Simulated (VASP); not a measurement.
# Cd (P6_3/mmc) in VASP: a series of runs

Runs on Cd. Level: PBE. Tasks: single point.

Program: VASP 6.6.1. These are calculated values, not measurements. Logs are shortened: lines on timing, memory, paths and dates and some standing lists are left out, and cuts for length are marked.

## (1) The cell of the first run

Symmetry: P6_3/mmc, No. 194, hexagonal system. The conventional cell has a = 3.030 Å, b = 3.030 Å, c = 10.218 Å, α = 90.00°, β = 90.00°, γ = 120.00°. Cd (site symmetry -6m2) has 12 Cd at 3.03 to 3.10 Å within 4.0 Å. Within 4.0 Å of Cd (site symmetry -3m) lie 12 Cd at 3.03 to 3.10 Å.

## (2) Single point, PBE

INCAR reads:

```
PREC = Accurate
ENCUT = 520
EDIFF = 1E-6
ISMEAR = -1
SIGMA = 0.05
LREAL = F
LASPH = T
NELM = 80
ALGO = Fast
ISIF = 2
LWAVE = F
LCHARG = F
GGA = PE
NBANDS = 32
```

KPOINTS reads:

```
Automatic mesh
0
Gamma
  10 10 3
```

POSCAR reads:

```
Cd
1.0
    3.0299260909      0.0000000000      0.0000000000
   -1.5149630455      2.6239929663      0.0000000000
    0.0000000000      0.0000000000     10.2178050297
Cd
4
Direct
    0.6666666667      0.3333333333      0.7500000000
    0.0000000000      0.0000000000      0.5000000000
    0.3333333333      0.6666666667      0.2500000000
    0.0000000000      0.0000000000      0.0000000000
```

Potentials or basis: VASP PAW PBE potentials, release 64 (Cd).

On the command line:

```console
$ cat potpaw_PBE.64/Cd/POTCAR > POTCAR
$ mpirun -np 1 vasp_std > vasp.out
```

OUTCAR:

```text
PREC = Accurate
   ENCUT = 520
   EDIFF = 1E-6
   ISMEAR = -1
   LREAL = F
   LASPH = T
   NELM = 80
   ISIF = 2
   GGA = PE

 ion  position               nearest neighbor table
   1  0.667  0.333  0.750-   2 3.10   4 3.10   2 3.10   4 3.10   2 3.10   4 3.10
   2  0.000  0.000  0.500-   1 3.10   3 3.10   1 3.10   3 3.10   1 3.10   3 3.10
   3  0.333  0.667  0.250-   2 3.10   4 3.10   2 3.10   4 3.10   2 3.10   4 3.10
   4  0.000  0.000  0.000-   1 3.10   3 3.10   1 3.10   3 3.10   1 3.10   3 3.10

  LATTYP: Found a hexagonal cell.
 ALAT       =     3.0299260909
 C/A-ratio  =     3.3722951396

  Lattice vectors:

 A1 = (   3.0299260909,   0.0000000000,   0.0000000000)
 A2 = (  -1.5149630455,   2.6239929663,   0.0000000000)
 A3 = (   0.0000000000,   0.0000000000,  10.2178050297)

Analysis of symmetry for initial positions (statically):
=====================================================================
 Subroutine PRICEL returns:
 Original cell was already a primitive cell.

 Routine SETGRP: Setting up the symmetry group for a
 hexagonal supercell.

 Subroutine GETGRP returns: Found 24 space group operations
 (whereof 12 operations were pure point group operations)
 out of a pool of 24 trial point group operations.

The static configuration has the point symmetry D_3d.
 The point group associated with its full space group is D_6h.

Analysis of symmetry for dynamics (positions and initial velocities):
=====================================================================
 Subroutine PRICEL returns:
 Original cell was already a primitive cell.

 Routine SETGRP: Setting up the symmetry group for a
 hexagonal supercell.

 Subroutine GETGRP returns: Found 24 space group operations
 (whereof 12 operations were pure point group operations)
 out of a pool of 24 trial point group operations.

The dynamic configuration has the point symmetry D_3d.
 The point group associated with its full space group is D_6h.

 Subroutine INISYM returns: Found 24 space group operations
 (whereof 12 operations are pure point group operations),
 and found     1 'primitive' translations

----------------------------------------------------------------------------------------

                                     Primitive cell

  volume of cell :      81.2367

  direct lattice vectors                    reciprocal lattice vectors
     3.029926091  0.000000000  0.000000000     0.330041054  0.190549291  0.000000000
    -1.514963046  2.623992966  0.000000000     0.000000000  0.381098583  0.000000000
     0.000000000  0.000000000 10.217805030     0.000000000  0.000000000  0.097868378

  length of vectors
     3.029926091  3.029926091 10.217805030     0.381098583  0.381098583  0.097868378

  position of ions in fractional coordinates (direct lattice)
     0.666666667  0.333333333  0.750000000
     0.000000000  0.000000000  0.500000000
     0.333333333  0.666666667  0.250000000
     0.000000000  0.000000000  0.000000000

  ion indices of the primitive-cell ions
   primitive index   ion index
                 1           1
                 2           2
                 3           3
                 4           4

----------------------------------------------------------------------------------------

 KPOINTS: Automatic mesh

Automatic generation of k-mesh.
 Grid dimensions read from file:
 generate k-points for:   10   10    3

 Generating k-lattice:

  Cartesian coordinates                     Fractional coordinates (reciprocal lattice)
     0.033004105  0.019054929  0.000000000     0.100000000  0.000000000  0.000000000
     0.000000000  0.038109858  0.000000000     0.000000000  0.100000000  0.000000000
     0.000000000  0.000000000  0.032622793     0.000000000  0.000000000  0.333333333

  Length of vectors
     0.038109858  0.038109858  0.032622793

  Shift w.r.t. Gamma in fractional coordinates (k-lattice)
     0.000000000  0.000000000  0.000000000

 Subroutine IBZKPT returns following result:
 ===========================================

 Found     28 irreducible k-points:

 Following reciprocal coordinates:
            Coordinates               Weight
  0.000000  0.000000  0.000000      1.000000
  0.100000 -0.000000  0.000000      6.000000
  0.200000 -0.000000  0.000000      6.000000
  0.300000 -0.000000  0.000000      6.000000
  0.400000 -0.000000  0.000000      6.000000
  0.500000  0.000000  0.000000      3.000000
[... 16 lines left out ...]
  0.300000  0.100000  0.333333     24.000000
  0.400000  0.100000  0.333333     24.000000
 [... further k-points ...]
   k-points           NKPTS =     28   k-points in BZ     NKDIM =     28   number of bands    NBANDS=     32
   number of dos      NEDOS =    301   number of ions     NIONS =      4
   total plane-waves  NPLWV =  46080
   dimension x,y,z NGX =    24 NGY =   24 NGZ =   80
   dimension x,y,z NGXF=    48 NGYF=   48 NGZF=  160
   ions per type =               4
   NGX,Y,Z   is equivalent  to a cutoff of  13.17, 13.17, 13.02 a.u.
   NGXF,Y,Z  is equivalent  to a cutoff of  26.34, 26.34, 26.03 a.u.
 SYSTEM =  unknown system
   PREC   = accura    normal or accurate (medium, high low for compatibility)
   ISTART =      0    job   : 0-new  1-cont  2-samecut
   ICHARG =      2    charge: 1-file 2-atom 10-const
   ISPIN  =      1    spin polarized calculation?
   LNONCOLLINEAR =      F non collinear calculations
   LSORBIT =      F    spin-orbit coupling
   LASPH  =      T    aspherical Exc in radial PAW
   ENCUT  =  520.0 eV  38.22 Ry    6.18 a.u.   5.63  5.63 19.00*2*pi/ulx,y,z
   NELM   =     80;   NELMIN=  2; NELMDL= -5     # of ELM steps
   EDIFF  = 0.1E-05   stopping-criterion for ELM
   LREAL  =      F    real-space projection
   EDIFFG = 0.1E-04   stopping-criterion for IOM
   NSW    =      0    number of steps for IOM
   IBRION =     -1    ionic relax: 0-MD 1-quasi-New 2-CG
   NFREE  =      0    steps in history (QN), initial steepest desc. (CG)
   ISIF   =      2    stress and relaxation
   ISYM   =      2    0-nonsym 1-usesym 2-fastsym
   POTIM  = 0.5000    time-step for ionic-motion
   TEBEG  =    0.0;   TEEND  =   0.0 temperature during run
   PSTRESS=    0.0 pullay stress
   NELECT =      48.0000    total number of electrons
   NUPDOWN=      -1.0000    fix difference up-down
   EMIN   =  10.00;   EMAX   =-10.00  energy-range for DOS
   EFERMI =   0.00;   METHOD = LEGACY
   ISMEAR =    -1;   SIGMA  =   0.05  broadening in eV -4-tet -1-fermi 0-gaus
   EFERMI_NEDOS =   21; number of points for ismear=-14 and -15
   IALGO  =     68    algorithm
   IMIX   =      4    mixing-type and parameters
     AMIX     =   0.40;   BMIX     =  1.00
     AMIX_MAG =   1.60;   BMIX_MAG =  1.00
  volume/ion in A,a.u.               =      20.31       137.05
  Fermi-wavevector in a.u.,A,eV,Ry     =   1.373740  2.595992 25.676384  1.887161
  Thomas-Fermi vector in A             =   2.499229
   LORBIT       =      0    0 simple, 1 ext, 2 COOP (PROOUT), +10 PAW based schemes
   GGA     = PE    functional components
   LHFCALC =     F    Hartree Fock is set to
   AEXX    =    0.0000 exact exchange contribution
   IVDW    =     0    specifies the selected vdW correction
   LEPSILON=     F    determine dielectric tensor
   LRPA    =     F    only Hartree local field effects (RPA)
 non-spin polarized calculation
 RMM-DIIS sequential band-by-band and
  energy-cutoff  :      520.00
  volume of cell :       81.24
 maximum number of plane-waves:      2210
 NGX is ok and might be reduce to    24

 number of electron      47.9999966 magnetization

 Free energy of the ion-electron system (eV)
  ---------------------------------------------------
  ext. energy  EPLUGINS =         0.00000000
  ---------------------------------------------------
  free energy    TOTEN  =        -2.75989907 eV

  energy without entropy =       -2.74536759  energy(sigma->0) =       -2.75263333

 E-fermi :   3.6789     XC(G=0): -11.3744

 val. band max:        3.6529467331   @ k =   0.4000   0.2000   0.0000
 cond. band min:       3.6851058233   @ k =   0.3000   0.3000   0.0000
 fundamental gap:      0.0321590903
 Fermi energy:         3.6788626963

 k-point     1 :       0.0000    0.0000    0.0000
  band No.  band energies     occupation
      1      -6.5919      2.00000
      2      -6.3471      2.00000
      3      -6.3181      2.00000
      4      -6.0639      2.00000
      5      -5.9667      2.00000
      6      -5.9667      2.00000
[... 24 lines left out ...]
     31      17.1995      0.00000
     32      17.8633      0.00000

 k-point     2 :       0.1000   -0.0000    0.0000
  band No.  band energies     occupation
      1      -6.5062      2.00000
      2      -6.2788      2.00000
      3      -6.2355      2.00000
      4      -6.0285      2.00000
      5      -6.0107      2.00000
      6      -5.9727      2.00000
[... 24 lines left out ...]
     31      15.5768      0.00000
     32      16.6503      0.00000

 k-point     3 :       0.2000   -0.0000    0.0000
  band No.  band energies     occupation
      1      -6.4157      2.00000
      2      -6.2545      2.00000
      3      -6.1962      2.00000
      4      -6.1079      2.00000
      5      -6.0614      2.00000
      6      -6.0222      2.00000
[... 24 lines left out ...]
     31      13.6877      0.00000
     32      15.5872      0.00000

 k-point     4 :       0.3000   -0.0000    0.0000
  band No.  band energies     occupation
      1      -6.5377      2.00000
      2      -6.4004      2.00000
      3      -6.3431      2.00000
      4      -6.3055      2.00000
      5      -6.2935      2.00000
      6      -6.0318      2.00000
[... 654 lines left out ...]
     31      11.7540      0.00000
     32      12.8924      0.00000

 k-point    23 :       0.3000    0.1000    0.3333
  band No.  band energies     occupation
      1      -6.5028      2.00000
      2      -6.4346      2.00000
      3      -6.3672      2.00000
      4      -6.3418      2.00000
      5      -6.2570      2.00000
      6      -6.1959      2.00000
[... 24 lines left out ...]
     31      10.1428      0.00000
     32      10.6459      0.00000

 k-point    24 :       0.4000    0.1000    0.3333
  band No.  band energies     occupation
      1      -6.5896      2.00000
      2      -6.5085      2.00000
      3      -6.5021      2.00000
      4      -6.4587      2.00000
      5      -6.3446      2.00000
      6      -6.3212      2.00000
[... 24 lines left out ...]
     31       9.9570      0.00000
     32      10.3627      0.00000

 [... further k-points ...]

------------------------ aborting loop because EDIFF is reached ----------------------------------------

  FORCE on cell =-STRESS in cart. coord.  units (eV):
  Direction    XX          YY          ZZ          XY          YZ          ZX
  --------------------------------------------------------------------------------------
  -------------------------------------------------------------------------------------
  Total        3.6780227      3.6780227      3.6958228     -0.0000000     -0.0000000     -0.0000000
  in kB       72.5391858     72.5391858     72.8902441     -0.0000000     -0.0000000     -0.0000000
  external PRESSURE =      72.6562052 kB  Pullay stress =       0.0000000 kB

 VOLUME and BASIS-vectors are now :
 -----------------------------------------------------------------------------
  energy-cutoff  :      520.00
  volume of cell :       81.24
      direct lattice vectors                 reciprocal lattice vectors
     3.029926091  0.000000000  0.000000000     0.330041054  0.190549291  0.000000000
    -1.514963046  2.623992966  0.000000000     0.000000000  0.381098583  0.000000000
     0.000000000  0.000000000 10.217805030     0.000000000  0.000000000  0.097868378

 POSITION                                       TOTAL-FORCE (eV/Angst)
 -----------------------------------------------------------------------------------
      1.51496      0.87466      7.66335         0.000000     -0.000000      0.000000
      0.00000      0.00000      5.10890         0.000000     -0.000000     -0.000000
     -0.00000      1.74933      2.55445        -0.000000      0.000000     -0.000000
      0.00000      0.00000      0.00000         0.000000     -0.000000     -0.000000
 -----------------------------------------------------------------------------------
    total drift:                               -0.000000      0.000000     -0.000000

  FREE ENERGIE OF THE ION-ELECTRON SYSTEM (eV)
  ---------------------------------------------------
  free  energy   TOTEN  =        -2.7598990653 eV

  energy  without entropy=       -2.7453675874  energy(sigma->0) =       -2.75263333
```

Run time: 95 s. Hardware: 1 thread of Intel Xeon 8259CL, shared host; peak memory 0.22 GiB.

What came out:

```yaml
Free_energy: -2.7599 eV
Pressure: 7.3 GPa
Band_gap_on_the_k_mesh: zero (bands 24 and 25 overlap by 2.53 eV)
```

Caveat: the cell stands under pressure.

[end of part 1 of 2]

The gap in the log of VASP goes by the Fermi energy; the results here count the filled bands.